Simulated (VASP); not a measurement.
Be2Co, 3 atoms in the cell. Symmetry: Fmmm, No. 69, orthorhombic system. The conventional cell has a = 2.677 Å, b = 3.839 Å, c = 10.665 Å, α = 90.00°, β = 90.00°, γ = 90.00°. Within 2.9 Å of Be (site symmetry mm2) lie 4 Co at 2.20 to 2.60 Å and 10 Be at 2.27 to 2.68 Å. Within 2.9 Å of Co (site symmetry mmm) lie 8 Be at 2.20 to 2.60 Å and 6 Co at 2.34 to 2.68 Å. 

```yaml
Program: VASP 6.6.1
Task: single point
Functional: PBE
Potentials_or_basis: VASP PAW PBE potentials, release 64 (Be, Co)
Cutoff: 600 eV
k_mesh: 6 × 6 × 6
Occupations: tetrahedron
Spin: collinear spin, ferromagnetic start
Starting_moments: "[0.0, 0.0, 1.19] μB"
Dipole_correction: no
Further_INCAR_settings: ALGO = Normal; EDIFF = 1e-06; NBANDS = 18
```

Potentials or basis: VASP PAW PBE potentials, release 64 (Be, Co).

Launch:

```bash
$ cat potpaw_PBE.64/Be/POTCAR potpaw_PBE.64/Co/POTCAR > POTCAR
$ mpirun -np 1 vasp_std > vasp.out
```

Hardware: 1 thread of Intel Xeon 8481C (shared host).

Q: How long does it take, and how much memory?

A: It took 73 s on 1 thread of Intel Xeon 8481C, with other jobs on the host, peak memory 0.26 GiB. Counts: scf iterations 15, k points 46.
